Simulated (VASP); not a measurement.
# Mg3Si in VASP: notebook

Mg3Si is run at these levels: PBEsol; tasks: single point, relaxation of cell and atoms.

Program: VASP 6.6.1. These are calculated values, not measurements. Logs are shortened: lines on timing, memory, paths and dates and some standing lists are left out, and cuts for length are marked.

**1. The cell of the first run**

The structure is orthorhombic, space group Pmm2 (No. 25). Conventional cell: a = 3.106 Å, b = 4.902 Å, c = 5.161 Å, α = 90.00°, β = 90.00°, γ = 90.00°. Within 3.9 Å of Si (site symmetry mm2) lie 10 Mg at 2.96 to 3.03 Å and 2 Si at 3.11 Å. Within 3.9 Å of Mg (site symmetry mm2) lie 10 Mg at 2.95 to 3.11 Å and 2 Si at 2.96 Å. Mg (site symmetry mm2) has 8 Mg at 2.95 to 3.11 Å and 4 Si at 3.02 Å within 3.9 Å. Within 3.9 Å of Mg (site symmetry mm2) lie 4 Si at 3.00 to 3.03 Å and 8 Mg at 3.02 to 3.11 Å.

**2. Single point, PBEsol (19.65 Å³/atom)**

INCAR

```
SYSTEM = Mg3Si
  PREC = Accurate
  ENCUT = 600
  EDIFF = 1E-6
  ISMEAR = -1
  SIGMA = 0.05
  LREAL = .False.
  LASPH = .True.
  NELM = 120
  ALGO = Normal
  ISIF = 2
  LWAVE = .False.
  LCHARG = .False.
  GGA = PS
  NBANDS = 13
  GGA_COMPAT = .False.
```

KPOINTS

```
Automatic mesh
0
Gamma
  9 6 5
  0 0 0
```

POSCAR

```
Mg3Si
1.0
    3.1062621058      0.0000000000      0.0000000000
    0.0000000000      4.9020689080      0.0000000000
    0.0000000000      0.0000000000      5.1614612042
Si Mg
1 3
Direct
    0.5000000000      0.0000000000      0.1643670000
    0.5000000000      0.5000000000      0.8413820000
    0.0000000000      0.5000000000      0.3264760000
    0.0000000000      0.0000000000      0.6677750000
```

Potentials or basis: VASP PAW PBE potentials, release 64 (Si, Mg).

On the command line:

```
cat potpaw_PBE.64/Si/POTCAR potpaw_PBE.64/Mg/POTCAR > POTCAR
mpirun -np 1 vasp_std > vasp.out
```

OUTCAR:

```text
SYSTEM = Mg3Si
   PREC = Accurate
   ENCUT = 600
   EDIFF = 1E-6
   ISMEAR = -1
   LREAL = .False.
   LASPH = .True.
   NELM = 120
   ISIF = 2
   GGA = PS

 ion  position               nearest neighbor table
   1  0.500  0.000  0.164-   2 2.96   2 2.96   4 3.00   4 3.00   3 3.02   3 3.02   3 3.02   3 3.02
                             4 3.03   4 3.03
   2  0.500  0.500  0.841-   3 2.95   3 2.95   1 2.96   1 2.96   4 3.04   4 3.04   4 3.04   4 3.04
                             3 3.08   3 3.08
   3  0.000  0.500  0.326-   2 2.95   2 2.95   4 3.02   4 3.02   1 3.02   1 3.02   1 3.02   1 3.02
                             2 3.08   2 3.08
   4  0.000  0.000  0.668-   1 3.00   1 3.00   3 3.02   3 3.02   1 3.03   1 3.03   2 3.04   2 3.04
                             2 3.04   2 3.04

  LATTYP: Found a simple orthorhombic cell.
 ALAT       =     3.1062621058
 B/A-ratio  =     1.5781246852
 C/A-ratio  =     1.6616309340

  Lattice vectors:

 A1 = (   3.1062621058,   0.0000000000,   0.0000000000)
 A2 = (   0.0000000000,   4.9020689080,   0.0000000000)
 A3 = (   0.0000000000,   0.0000000000,   5.1614612042)

Analysis of symmetry for initial positions (statically):
=====================================================================
 Subroutine PRICEL returns:
 Original cell was already a primitive cell.

 Routine SETGRP: Setting up the symmetry group for a
 simple orthorhombic supercell.

 Subroutine GETGRP returns: Found  4 space group operations
 (whereof  4 operations were pure point group operations)
 out of a pool of  8 trial point group operations.

The static configuration has the point symmetry C_2v.

Analysis of symmetry for dynamics (positions and initial velocities):
=====================================================================
 Subroutine PRICEL returns:
 Original cell was already a primitive cell.

 Routine SETGRP: Setting up the symmetry group for a
 simple orthorhombic supercell.

 Subroutine GETGRP returns: Found  4 space group operations
 (whereof  4 operations were pure point group operations)
 out of a pool of  8 trial point group operations.

The dynamic configuration has the point symmetry C_2v.

 Subroutine INISYM returns: Found  4 space group operations
 (whereof  4 operations are pure point group operations),
 and found     1 'primitive' translations

----------------------------------------------------------------------------------------

                                     Primitive cell

  volume of cell :      78.5941

  direct lattice vectors                    reciprocal lattice vectors
     3.106262106  0.000000000  0.000000000     0.321930335  0.000000000  0.000000000
     0.000000000  4.902068908  0.000000000     0.000000000  0.203995500  0.000000000
     0.000000000  0.000000000  5.161461204     0.000000000  0.000000000  0.193743585

  length of vectors
     3.106262106  4.902068908  5.161461204     0.321930335  0.203995500  0.193743585

  position of ions in fractional coordinates (direct lattice)
     0.500000000  0.000000000  0.164367000
     0.500000000  0.500000000  0.841382000
     0.000000000  0.500000000  0.326476000
     0.000000000  0.000000000  0.667775000

  ion indices of the primitive-cell ions
   primitive index   ion index
                 1           1
                 2           2
                 3           3
                 4           4

----------------------------------------------------------------------------------------

 KPOINTS: Automatic mesh

Automatic generation of k-mesh.
 Grid dimensions read from file:
 generate k-points for:    9    6    5

 Generating k-lattice:

  Cartesian coordinates                     Fractional coordinates (reciprocal lattice)
     0.035770037  0.000000000  0.000000000     0.111111111  0.000000000  0.000000000
     0.000000000  0.033999250  0.000000000     0.000000000  0.166666667  0.000000000
     0.000000000  0.000000000  0.038748717     0.000000000  0.000000000  0.200000000

  Length of vectors
     0.035770037  0.033999250  0.038748717

  Shift w.r.t. Gamma in fractional coordinates (k-lattice)
     0.000000000  0.000000000  0.000000000

 Subroutine IBZKPT returns following result:
 ===========================================

 Found     60 irreducible k-points:

 Following reciprocal coordinates:
            Coordinates               Weight
  0.000000  0.000000  0.000000      1.000000
  0.111111  0.000000  0.000000      2.000000
  0.222222  0.000000  0.000000      2.000000
  0.333333  0.000000  0.000000      2.000000
  0.444444  0.000000  0.000000      2.000000
  0.000000  0.166667  0.000000      2.000000
[... 16 lines left out ...]
  0.222222  0.000000  0.200000      4.000000
  0.333333  0.000000  0.200000      4.000000
 [... further k-points ...]
   k-points           NKPTS =     60   k-points in BZ     NKDIM =     60   number of bands    NBANDS=     13
   number of dos      NEDOS =    301   number of ions     NIONS =      4
   total plane-waves  NPLWV =  47040
   dimension x,y,z NGX =    28 NGY =   40 NGZ =   42
   dimension x,y,z NGXF=    56 NGYF=   80 NGZF=   84
   ions per type =               1   3
   NGX,Y,Z   is equivalent  to a cutoff of  14.99, 13.57, 13.53 a.u.
   NGXF,Y,Z  is equivalent  to a cutoff of  29.97, 27.13, 27.06 a.u.
 SYSTEM =  Mg3Si
   PREC   = accura    normal or accurate (medium, high low for compatibility)
   ISTART =      0    job   : 0-new  1-cont  2-samecut
   ICHARG =      2    charge: 1-file 2-atom 10-const
   ISPIN  =      1    spin polarized calculation?
   LNONCOLLINEAR =      F non collinear calculations
   LSORBIT =      F    spin-orbit coupling
   LASPH  =      T    aspherical Exc in radial PAW
   ENCUT  =  600.0 eV  44.10 Ry    6.64 a.u.   6.20  9.79 10.31*2*pi/ulx,y,z
   NELM   =    120;   NELMIN=  2; NELMDL= -5     # of ELM steps
   EDIFF  = 0.1E-05   stopping-criterion for ELM
   LREAL  =      F    real-space projection
   EDIFFG = 0.1E-04   stopping-criterion for IOM
   NSW    =      0    number of steps for IOM
   IBRION =     -1    ionic relax: 0-MD 1-quasi-New 2-CG
   NFREE  =      0    steps in history (QN), initial steepest desc. (CG)
   ISIF   =      2    stress and relaxation
   ISYM   =      2    0-nonsym 1-usesym 2-fastsym
   POTIM  = 0.5000    time-step for ionic-motion
   TEBEG  =    0.0;   TEEND  =   0.0 temperature during run
   PSTRESS=    0.0 pullay stress
   NELECT =      10.0000    total number of electrons
   NUPDOWN=      -1.0000    fix difference up-down
   EMIN   =  10.00;   EMAX   =-10.00  energy-range for DOS
   EFERMI =   0.00;   METHOD = LEGACY
   ISMEAR =    -1;   SIGMA  =   0.05  broadening in eV -4-tet -1-fermi 0-gaus
   EFERMI_NEDOS =   21; number of points for ismear=-14 and -15
   IALGO  =     38    algorithm
   IMIX   =      4    mixing-type and parameters
     AMIX     =   0.40;   BMIX     =  1.00
     AMIX_MAG =   1.60;   BMIX_MAG =  1.00
  volume/ion in A,a.u.               =      19.65       132.59
  Fermi-wavevector in a.u.,A,eV,Ry     =   0.823401  1.556002  9.224605  0.677989
  Thomas-Fermi vector in A             =   1.934905
   LORBIT       =      0    0 simple, 1 ext, 2 COOP (PROOUT), +10 PAW based schemes
   GGA     = PS    functional components
   LHFCALC =     F    Hartree Fock is set to
   AEXX    =    0.0000 exact exchange contribution
   IVDW    =     0    specifies the selected vdW correction
   LEPSILON=     F    determine dielectric tensor
   LRPA    =     F    only Hartree local field effects (RPA)
 non-spin polarized calculation
  energy-cutoff  :      600.00
  volume of cell :       78.59
 maximum number of plane-waves:      2656
 NGX is ok and might be reduce to    28
   NGX = 13   NGY = 19   NGZ = 21

 number of electron      10.0000000 magnetization

 Free energy of the ion-electron system (eV)
  ---------------------------------------------------
  ext. energy  EPLUGINS =         0.00000000
  ---------------------------------------------------
  free energy    TOTEN  =       -10.59653068 eV

  energy without entropy =      -10.57970960  energy(sigma->0) =      -10.58812014

 E-fermi :   4.2221     XC(G=0):  -9.2705

 val. band max:        4.2203153289   @ k =   0.2222   0.1667   0.4000
 cond. band min:       4.2324861009   @ k =   0.2222   0.3333   0.0000
 fundamental gap:      0.0121707720
 Fermi energy:         4.2221093133

 k-point     1 :       0.0000    0.0000    0.0000
  band No.  band energies     occupation
      1      -5.3422      2.00000
      2       0.1969      2.00000
      3       0.7949      2.00000
      4       1.1007      2.00000
      5       2.4824      2.00000
      6       6.1855      0.00000
      7       6.9524      0.00000
      8       7.2219      0.00000
      9       7.6522      0.00000
     10       8.2537      0.00000
     11      11.0544      0.00000
     12      13.7380      0.00000
     13      14.7151      0.00000

 k-point     2 :       0.1111    0.0000    0.0000
  band No.  band energies     occupation
      1      -5.1612      2.00000
      2       0.3773      2.00000
      3       0.9663      2.00000
      4       1.2674      2.00000
      5       2.6628      2.00000
      6       6.1989      0.00000
      7       6.3390      0.00000
      8       7.1091      0.00000
      9       7.3981      0.00000
     10       8.0596      0.00000
     11      11.6415      0.00000
     12      12.4719      0.00000
     13      12.7393      0.00000

 k-point     3 :       0.2222    0.0000    0.0000
  band No.  band energies     occupation
      1      -4.6241      2.00000
      2       0.9006      2.00000
      3       1.4740      2.00000
      4       1.7616      2.00000
      5       3.1878      2.00000
      6       3.8210      1.99934
      7       6.7625      0.00000
      8       7.4958      0.00000
      9       7.9197      0.00000
     10       7.9377      0.00000
     11       9.5896      0.00000
     12      10.2998      0.00000
     13      10.5083      0.00000

 k-point     4 :       0.3333    0.0000    0.0000
  band No.  band energies     occupation
      1      -3.7601      2.00000
      2       1.2371      2.00000
      3       2.1788      2.00000
      4       2.2937      2.00000
      5       2.5538      2.00000
      6       4.0406      1.94836
      7       6.5375      0.00000
      8       7.0063      0.00000
      9       7.2273      0.00000
     10       8.4972      0.00000
     11       8.5168      0.00000
     12       8.9876      0.00000
     13       9.6775      0.00000

 k-point     5 :       0.4444    0.0000    0.0000
  band No.  band energies     occupation
      1      -2.7308      2.00000
      2      -0.2371      2.00000
      3       3.1860      2.00000
      4       3.2490      2.00000
      5       3.4724      2.00000
      6       4.6654      0.00028
      7       5.1226      0.00000
      8       5.7660      0.00000
      9       5.9696      0.00000
     10       7.6889      0.00000
     11       9.1094      0.00000
     12       9.7841      0.00000
     13      10.0894      0.00000
[... 257 lines left out ...]
 k-point    22 :       0.1111    0.0000    0.2000
  band No.  band energies     occupation
      1      -5.0209      2.00000
      2      -0.8919      2.00000
      3       1.4160      2.00000
      4       1.8388      2.00000
      5       3.5373      2.00000
      6       5.0563      0.00000
      7       5.7786      0.00000
      8       6.5080      0.00000
      9       9.1160      0.00000
     10       9.5488      0.00000
     11      10.8354      0.00000
     12      12.3917      0.00000
     13      12.9302      0.00000

 k-point    23 :       0.2222    0.0000    0.2000
  band No.  band energies     occupation
      1      -4.4873      2.00000
      2      -0.3522      2.00000
      3       1.9081      2.00000
      4       2.3347      2.00000
      5       3.8838      1.99770
      6       4.0985      1.84420
      7       5.5517      0.00000
      8       6.2711      0.00000
      9       8.2113      0.00000
     10       9.3594      0.00000
     11       9.7594      0.00000
     12      10.7064      0.00000
     13      11.4517      0.00000

 k-point    24 :       0.3333    0.0000    0.2000
  band No.  band energies     occupation
      1      -3.6303      2.00000
      2       0.4966      2.00000
      3       1.6764      2.00000
      4       2.6939      2.00000
      5       3.2826      2.00000
      6       4.7698      0.00003
      7       5.6074      0.00000
      8       6.2898      0.00000
      9       7.4328      0.00000
     10       8.1025      0.00000
     11       8.4633      0.00000
     12      10.0964      0.00000
     13      10.7375      0.00000

 [... further k-points ...]

------------------------ aborting loop because EDIFF is reached ----------------------------------------

  FORCE on cell =-STRESS in cart. coord.  units (eV):
  Direction    XX          YY          ZZ          XY          YZ          ZX
  --------------------------------------------------------------------------------------
  -------------------------------------------------------------------------------------
  Total       -0.3290915     -0.2683594      0.1663683      0.0000000      0.0000000      0.0000000
  in kB       -6.7086804     -5.4706281      3.3914940      0.0000000      0.0000000      0.0000000
  external PRESSURE =      -2.9292715 kB  Pullay stress =       0.0000000 kB

 VOLUME and BASIS-vectors are now :
 -----------------------------------------------------------------------------
  energy-cutoff  :      600.00
  volume of cell :       78.59
      direct lattice vectors                 reciprocal lattice vectors
     3.106262106  0.000000000  0.000000000     0.321930335  0.000000000  0.000000000
     0.000000000  4.902068908  0.000000000     0.000000000  0.203995500  0.000000000
     0.000000000  0.000000000  5.161461204     0.000000000  0.000000000  0.193743585

 POSITION                                       TOTAL-FORCE (eV/Angst)
 -----------------------------------------------------------------------------------
      1.55313      0.00000      0.84837         0.000000      0.000000     -0.015555
      1.55313      2.45103      4.34276         0.000000      0.000000     -0.010149
      0.00000      2.45103      1.68509         0.000000      0.000000     -0.007424
      0.00000      0.00000      3.44669         0.000000      0.000000      0.033128
 -----------------------------------------------------------------------------------
    total drift:                               -0.000000     -0.000000      0.000150

  FREE ENERGIE OF THE ION-ELECTRON SYSTEM (eV)
  ---------------------------------------------------
  free  energy   TOTEN  =       -10.5965306771 eV

  energy  without entropy=      -10.5797096024  energy(sigma->0) =      -10.58812014
```

Run time: 53 s. Hardware: 1 thread of Intel Xeon 8481C, shared host; peak memory 0.25 GiB.

Results:

| Property | Result |
| --- | --- |
| Free energy | -10.5965 eV |
| Pressure | -0.3 GPa |
| Largest force | 0.033 eV/Å |
| Band gap on the k mesh | zero (bands 5 and 6 overlap by 2.92 eV) |

Forces in eV/Å, atoms in the order of the input:
```
Si   0.000  0.000 -0.016
Mg   0.000  0.000 -0.010
Mg   0.000  0.000 -0.007
Mg   0.000  0.000  0.033
```

Stress tensor (GPa, compression positive):
```
-0.67  0.00  0.00
 0.00 -0.55  0.00
 0.00  0.00  0.34
```

Caveat: the PAW data sets were made with another functional, which shifts forces and pressure a little.

(Continued in part 2 of 2.)

The gap in the log of VASP goes by the Fermi energy; the results here count the filled bands.